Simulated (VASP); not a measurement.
# Cu2O in VASP: notebook

The runs below take Cu2O through single point, with PBEsol.

Program: VASP 6.6.1. These are calculated values, not measurements. Logs are shortened: lines on timing, memory, paths and dates and some standing lists are left out, and cuts for length are marked.

**The experiment to reproduce.**

From “Importance of surface oxygen vacancies for ultrafast hot carrier relaxation and transport in Cu2O”, 2021, arxiv:2103.03167, for a bulk crystal of Cu2O: band gap 2.17 eV (direct).

How close the calculation comes is told below.

## 1. The cell of the first run

It takes space group Pn-3m (No. 224, cubic). Conventional cell: a = 4.222 Å, b = 4.222 Å, c = 4.222 Å, α = 90.00°, β = 90.00°, γ = 90.00°. Within 2.4 Å of Cu (site symmetry -3m) lie 2 O at 1.83 Å. O (site symmetry -43m) has 4 Cu at 1.83 Å within 2.4 Å.

## 2. Single point, PBEsol

File INCAR:

```
SYSTEM = Cu2O
  PREC = Accurate
  ENCUT = 520
  EDIFF = 1E-7
  ISMEAR = 0
  SIGMA = 0.05
  LREAL = .FALSE.
  LASPH = .TRUE.
  NELM = 100
  ALGO = Normal
  ISIF = 2
  LWAVE = .FALSE.
  LCHARG = .TRUE.
  GGA = PS
  LELF = .TRUE.
  LVHAR = .TRUE.
  NBANDS = 37
```

File KPOINTS:

```
Automatic mesh
0
G
  8 8 8
  0 0 0
```

File POSCAR:

```
Cu2O
1.0
    4.2223527961      0.0000000000      0.0000000000
    0.0000000000      4.2223527961      0.0000000000
    0.0000000000      0.0000000000      4.2223527961
Cu O
4 2
Direct
    0.2500000000      0.2500000000      0.2500000000
    0.2500000000      0.7500000000      0.7500000000
    0.7500000000      0.7500000000      0.2500000000
    0.7500000000      0.2500000000      0.7500000000
    0.0000000000      0.0000000000      0.0000000000
    0.5000000000      0.5000000000      0.5000000000
```

Potentials or basis: VASP PAW PBE potentials, release 64 (Cu, O).

The run is started by

```sh
$ cat potpaw_PBE.64/Cu/POTCAR potpaw_PBE.64/O/POTCAR > POTCAR
$ mpirun -np 1 vasp_std > vasp.out
```

OUTCAR:

```text
SYSTEM = Cu2O
   PREC = Accurate
   ENCUT = 520
   EDIFF = 1E-7
   ISMEAR = 0
   LREAL = .FALSE.
   LASPH = .TRUE.
   NELM = 100
   ISIF = 2
   GGA = PS

 ion  position               nearest neighbor table
   1  0.250  0.250  0.250-   5 1.83   6 1.83
   2  0.250  0.750  0.750-   5 1.83   6 1.83
   3  0.750  0.750  0.250-   5 1.83   6 1.83
   4  0.750  0.250  0.750-   5 1.83   6 1.83
   5  0.000  0.000  0.000-   1 1.83   2 1.83   3 1.83   4 1.83
   6  0.500  0.500  0.500-   1 1.83   2 1.83   3 1.83   4 1.83

  LATTYP: Found a simple cubic cell.
 ALAT       =     4.2223527961

  Lattice vectors:

 A1 = (   4.2223527961,   0.0000000000,   0.0000000000)
 A2 = (   0.0000000000,   4.2223527961,   0.0000000000)
 A3 = (   0.0000000000,   0.0000000000,   4.2223527961)

Analysis of symmetry for initial positions (statically):
=====================================================================
 Subroutine PRICEL returns:
 Original cell was already a primitive cell.

 Routine SETGRP: Setting up the symmetry group for a
 simple cubic supercell.

 Subroutine GETGRP returns: Found 48 space group operations
 (whereof 24 operations were pure point group operations)
 out of a pool of 48 trial point group operations.

The static configuration has the point symmetry T_d .
 The point group associated with its full space group is O_h .

Analysis of symmetry for dynamics (positions and initial velocities):
=====================================================================
 Subroutine PRICEL returns:
 Original cell was already a primitive cell.

 Routine SETGRP: Setting up the symmetry group for a
 simple cubic supercell.

 Subroutine GETGRP returns: Found 48 space group operations
 (whereof 24 operations were pure point group operations)
 out of a pool of 48 trial point group operations.

The dynamic configuration has the point symmetry T_d .
 The point group associated with its full space group is O_h .

 Subroutine INISYM returns: Found 48 space group operations
 (whereof 24 operations are pure point group operations),
 and found     1 'primitive' translations

----------------------------------------------------------------------------------------

                                     Primitive cell

  volume of cell :      75.2772

  direct lattice vectors                    reciprocal lattice vectors
     4.222352796  0.000000000  0.000000000     0.236834781  0.000000000  0.000000000
     0.000000000  4.222352796  0.000000000     0.000000000  0.236834781  0.000000000
     0.000000000  0.000000000  4.222352796     0.000000000  0.000000000  0.236834781

  length of vectors
     4.222352796  4.222352796  4.222352796     0.236834781  0.236834781  0.236834781

  position of ions in fractional coordinates (direct lattice)
     0.250000000  0.250000000  0.250000000
     0.250000000  0.750000000  0.750000000
     0.750000000  0.750000000  0.250000000
     0.750000000  0.250000000  0.750000000
     0.000000000  0.000000000  0.000000000
     0.500000000  0.500000000  0.500000000

  ion indices of the primitive-cell ions
   primitive index   ion index
                 1           1
                 2           2
                 3           3
                 4           4
                 5           5
                 6           6

----------------------------------------------------------------------------------------

 KPOINTS: Automatic mesh

Automatic generation of k-mesh.
 Grid dimensions read from file:
 generate k-points for:    8    8    8

 Generating k-lattice:

  Cartesian coordinates                     Fractional coordinates (reciprocal lattice)
     0.029604348  0.000000000  0.000000000     0.125000000  0.000000000  0.000000000
     0.000000000  0.029604348  0.000000000     0.000000000  0.125000000  0.000000000
     0.000000000  0.000000000  0.029604348     0.000000000  0.000000000  0.125000000

  Length of vectors
     0.029604348  0.029604348  0.029604348

  Shift w.r.t. Gamma in fractional coordinates (k-lattice)
     0.000000000  0.000000000  0.000000000

 Subroutine IBZKPT returns following result:
 ===========================================

 Found     35 irreducible k-points:

 Following reciprocal coordinates:
            Coordinates               Weight
  0.000000  0.000000  0.000000      1.000000
  0.125000  0.000000  0.000000      6.000000
  0.250000  0.000000  0.000000      6.000000
  0.375000  0.000000  0.000000      6.000000
  0.500000  0.000000  0.000000      3.000000
  0.125000  0.125000  0.000000     12.000000
[... 16 lines left out ...]
  0.375000  0.375000  0.125000     24.000000
  0.500000  0.375000  0.125000     24.000000
 [... further k-points ...]
   k-points           NKPTS =     35   k-points in BZ     NKDIM =     35   number of bands    NBANDS=     37
   number of dos      NEDOS =    301   number of ions     NIONS =      6
   total plane-waves  NPLWV =  32768
   dimension x,y,z NGX =    32 NGY =   32 NGZ =   32
   dimension x,y,z NGXF=    64 NGYF=   64 NGZF=   64
   ions per type =               4   2
   NGX,Y,Z   is equivalent  to a cutoff of  12.60, 12.60, 12.60 a.u.
   NGXF,Y,Z  is equivalent  to a cutoff of  25.20, 25.20, 25.20 a.u.
 SYSTEM =  Cu2O
   PREC   = accura    normal or accurate (medium, high low for compatibility)
   ISTART =      0    job   : 0-new  1-cont  2-samecut
   ICHARG =      2    charge: 1-file 2-atom 10-const
   ISPIN  =      1    spin polarized calculation?
   LNONCOLLINEAR =      F non collinear calculations
   LSORBIT =      F    spin-orbit coupling
   LASPH  =      T    aspherical Exc in radial PAW
   ENCUT  =  520.0 eV  38.22 Ry    6.18 a.u.   7.85  7.85  7.85*2*pi/ulx,y,z
   NELM   =    100;   NELMIN=  2; NELMDL= -5     # of ELM steps
   EDIFF  = 0.1E-06   stopping-criterion for ELM
   LREAL  =      F    real-space projection
   EDIFFG = 0.1E-05   stopping-criterion for IOM
   NSW    =      0    number of steps for IOM
   IBRION =     -1    ionic relax: 0-MD 1-quasi-New 2-CG
   NFREE  =      0    steps in history (QN), initial steepest desc. (CG)
   ISIF   =      2    stress and relaxation
   ISYM   =      2    0-nonsym 1-usesym 2-fastsym
   POTIM  = 0.5000    time-step for ionic-motion
   TEBEG  =    0.0;   TEEND  =   0.0 temperature during run
   PSTRESS=    0.0 pullay stress
   NELECT =      56.0000    total number of electrons
   NUPDOWN=      -1.0000    fix difference up-down
   EMIN   =  10.00;   EMAX   =-10.00  energy-range for DOS
   EFERMI =   0.00;   METHOD = LEGACY
   ISMEAR =     0;   SIGMA  =   0.05  broadening in eV -4-tet -1-fermi 0-gaus
   EFERMI_NEDOS =   21; number of points for ismear=-14 and -15
   IALGO  =     38    algorithm
   IMIX   =      4    mixing-type and parameters
     AMIX     =   0.40;   BMIX     =  1.00
     AMIX_MAG =   1.60;   BMIX_MAG =  1.00
  volume/ion in A,a.u.               =      12.55        84.67
  Fermi-wavevector in a.u.,A,eV,Ry     =   1.483371  2.803164 29.938099  2.200388
  Thomas-Fermi vector in A             =   2.597041
   LORBIT       =      0    0 simple, 1 ext, 2 COOP (PROOUT), +10 PAW based schemes
   GGA     = PS    functional components
   LHFCALC =     F    Hartree Fock is set to
   AEXX    =    0.0000 exact exchange contribution
   IVDW    =     0    specifies the selected vdW correction
   LEPSILON=     F    determine dielectric tensor
   LRPA    =     F    only Hartree local field effects (RPA)
 non-spin polarized calculation
 Gauss-broadening in eV      SIGMA  =   0.05
  energy-cutoff  :      520.00
  volume of cell :       75.28
 maximum number of plane-waves:      2048
 NGX is ok and might be reduce to    32
   NGX = 15   NGY = 15   NGZ = 15

 number of electron      56.0000135 magnetization

 Free energy of the ion-electron system (eV)
  ---------------------------------------------------
  ext. energy  EPLUGINS =         0.00000000
  ---------------------------------------------------
  free energy    TOTEN  =       -29.96528607 eV

  energy without entropy =      -29.96528607  energy(sigma->0) =      -29.96528607

 E-fermi :   5.1613     XC(G=0): -11.4250

 val. band max:        4.9092872489   @ k =   0.0000   0.0000   0.0000
 cond. band min:       5.4761440208   @ k =   0.0000   0.0000   0.0000
 fundamental gap:      0.5668567719
 Fermi energy:         5.1612981354

 k-point     1 :       0.0000    0.0000    0.0000
  band No.  band energies     occupation
      1     -15.4132      2.00000
      2     -14.6036      2.00000
      3      -2.6285      2.00000
      4      -2.6285      2.00000
      5      -2.6285      2.00000
      6      -0.1663      2.00000
[... 29 lines left out ...]
     36      14.2655      0.00000
     37      14.2655      0.00000

 k-point     2 :       0.1250    0.0000    0.0000
  band No.  band energies     occupation
      1     -15.3827      2.00000
      2     -14.6336      2.00000
      3      -2.5872      2.00000
      4      -2.5680      2.00000
      5      -2.5680      2.00000
      6      -0.5488      2.00000
[... 29 lines left out ...]
     36      13.8796      0.00000
     37      13.8796      0.00000

 k-point     3 :       0.2500    0.0000    0.0000
  band No.  band energies     occupation
      1     -15.2944      2.00000
      2     -14.7205      2.00000
      3      -2.4600      2.00000
      4      -2.3955      2.00000
      5      -2.3955      2.00000
      6      -1.0361      2.00000
[... 29 lines left out ...]
     36      13.2176      0.00000
     37      13.2176      0.00000
[... 761 lines left out ...]
 k-point    23 :       0.3750    0.3750    0.1250
  band No.  band energies     occupation
      1     -15.0858      2.00000
      2     -14.8829      2.00000
      3      -2.6915      2.00000
      4      -2.5272      2.00000
      5      -1.9261      2.00000
      6      -1.2852      2.00000
[... 29 lines left out ...]
     36      14.6443      0.00000
     37      15.5342      0.00000

 k-point    24 :       0.5000    0.3750    0.1250
  band No.  band energies     occupation
      1     -15.0731      2.00000
      2     -14.8889      2.00000
      3      -2.6824      2.00000
      4      -2.6403      2.00000
      5      -1.8814      2.00000
      6      -1.2967      2.00000
[... 29 lines left out ...]
     36      14.2391      0.00000
     37      15.5049      0.00000

 [... further k-points ...]

------------------------ aborting loop because EDIFF is reached ----------------------------------------

  FORCE on cell =-STRESS in cart. coord.  units (eV):
  Direction    XX          YY          ZZ          XY          YZ          ZX
  --------------------------------------------------------------------------------------
  -------------------------------------------------------------------------------------
  Total        0.4091956      0.4091956      0.4091956     -0.0000000      0.0000000     -0.0000000
  in kB        8.7091942      8.7091942      8.7091942     -0.0000000      0.0000000     -0.0000000
  external PRESSURE =       8.7091942 kB  Pullay stress =       0.0000000 kB

 VOLUME and BASIS-vectors are now :
 -----------------------------------------------------------------------------
  energy-cutoff  :      520.00
  volume of cell :       75.28
      direct lattice vectors                 reciprocal lattice vectors
     4.222352796  0.000000000  0.000000000     0.236834781  0.000000000  0.000000000
     0.000000000  4.222352796  0.000000000     0.000000000  0.236834781  0.000000000
     0.000000000  0.000000000  4.222352796     0.000000000  0.000000000  0.236834781

 POSITION                                       TOTAL-FORCE (eV/Angst)
 -----------------------------------------------------------------------------------
      1.05559      1.05559      1.05559        -0.000000      0.000000     -0.000000
      1.05559      3.16676      3.16676        -0.000000     -0.000000      0.000000
      3.16676      3.16676      1.05559         0.000000     -0.000000     -0.000000
      3.16676      1.05559      3.16676        -0.000000      0.000000     -0.000000
      0.00000      0.00000      0.00000         0.000000     -0.000000     -0.000000
      2.11118      2.11118      2.11118         0.000000     -0.000000     -0.000000
 -----------------------------------------------------------------------------------
    total drift:                               -0.000000      0.000000      0.000000

  FREE ENERGIE OF THE ION-ELECTRON SYSTEM (eV)
  ---------------------------------------------------
  free  energy   TOTEN  =       -29.9652860714 eV

  energy  without entropy=      -29.9652860714  energy(sigma->0) =      -29.96528607
```

Run time: 77 s. Hardware: 1 thread of AMD EPYC 9R45 (Zen 5), shared host; peak memory 0.19 GiB.

Results:

| Property | Result |
| --- | --- |
| Free energy | -29.9653 eV |
| Pressure | 0.9 GPa |
| Band gap on the k mesh | 0.57 eV, direct |

Levels at points of the mesh, in eV from the valence-band top:
| k point | band 24 | band 25 | band 26 | band 27 | band 28 | band 29 | band 30 | band 31 | band 32 | band 33 |
| --- | --- | --- | --- | --- | --- | --- | --- | --- | --- | --- |
| (0.00, 0.00, 0.00) | -1.63 | -1.63 | 0.00 | 0.00 | 0.00 | 0.57 | 1.09 | 1.09 | 8.07 | 8.07 |
| (0.50, 0.00, 0.00) | -1.75 | -1.24 | -1.24 | -0.42 | -0.42 | 2.30 | 2.30 | 4.18 | 4.18 | 7.53 |
| (0.50, 0.50, 0.00) | -1.54 | -1.26 | -1.26 | -0.69 | -0.69 | 1.88 | 1.88 | 3.88 | 3.88 | 6.83 |
| (0.50, 0.50, 0.50) | -1.69 | -1.04 | -0.59 | -0.59 | -0.59 | 2.36 | 2.36 | 2.36 | 4.96 | 4.96 |

Caveat: the PAW data sets were made with another functional, which shifts forces and pressure a little.

## 3. Single point, PBEsol (strain along c alone, the other axes held: +3.0 %)

File INCAR:

```
ALGO = Normal ; EDIFF = 1E-7
ENCUT = 520 ; GGA = PS
ISIF = 2 ; ISMEAR = 0
LASPH = T ; LCHARG = T
LELF = T ; LREAL = F
LVHAR = T ; LWAVE = F
NBANDS = 37 ; NELM = 80
PREC = Accurate ; SIGMA = 0.02
```

File KPOINTS:

```
k-points
0
Gamma
  8 8 8
```

Changes to POSCAR since step 2:

```diff
@@ -2,5 +2,5 @@
 1.0
-    4.2223527961      0.0000000000      0.0000000000
-    0.0000000000      4.2223527961      0.0000000000
-    0.0000000000      0.0000000000      4.2223527961
+    4.2223527947      0.0000000000      0.0000000000
+    0.0000000000      4.2223527947      0.0000000000
+    0.0000000000      0.0000000000      4.3490233786
 Cu O
```

Potentials or basis: VASP PAW PBE potentials, release 64 (Cu, O).

The run is started by

```sh
$ cat potpaw_PBE.64/Cu/POTCAR potpaw_PBE.64/O/POTCAR > POTCAR
$ mpirun -np 1 vasp_std > vasp.out
```

It took 4.5 min on 1 thread of AMD EPYC 7R43 (Zen 3), shared host; peak memory 0.25 GiB.

Results (log left out):

```
Free energy            : -29.9505 eV
Pressure               : -2.9 GPa
Band gap on the k mesh : 0.47 eV, direct
```

Stress tensor (GPa, compression positive):
```
-2.68  0.00  0.00
 0.00 -2.68  0.00
 0.00  0.00 -3.26
```

Levels at points of the mesh, in eV from the valence-band top:
```
           k point  band 26  band 27  band 28  band 29  band 30  band 31
(0.00, 0.00, 0.00)    -0.08     0.00     0.00     0.47     1.04     1.30
(0.50, 0.00, 0.00)    -1.21    -0.44    -0.44     2.21     2.21     4.16
(0.50, 0.50, 0.00)    -1.23    -0.66    -0.66     1.83     1.83     3.82
(0.00, 0.00, 0.50)    -1.21    -0.40    -0.40     2.18     2.18     4.18
(0.50, 0.00, 0.50)    -1.23    -0.69    -0.69     1.85     1.85     3.78
(0.50, 0.50, 0.50)    -0.60    -0.60    -0.57     2.27     2.45     2.45
```

Caveat: the cell differs from its parent crystal (strain along c alone, the other axes held: +3.0 %); the PAW data sets were made with another functional, which shifts forces and pressure a little. A k mesh can miss the band edges.

## 4. How close it comes

Step 2. A measured gap of Cu2O is 2.17 eV (direct; quoted in “Importance of surface oxygen vacancies for ultrafast hot carrier relaxation and transport in Cu2O”, 2021, arxiv:2103.03167); the calculated 0.57 eV misses it by -1.60 eV. So large a miss can be the level of theory's own, or it may mean another phase, state or a wrong row. The value is that of PBEsol on a finite k mesh, which can miss the band edges, without temperature or zero-point motion. Semilocal functionals fall short of measured gaps as a rule.
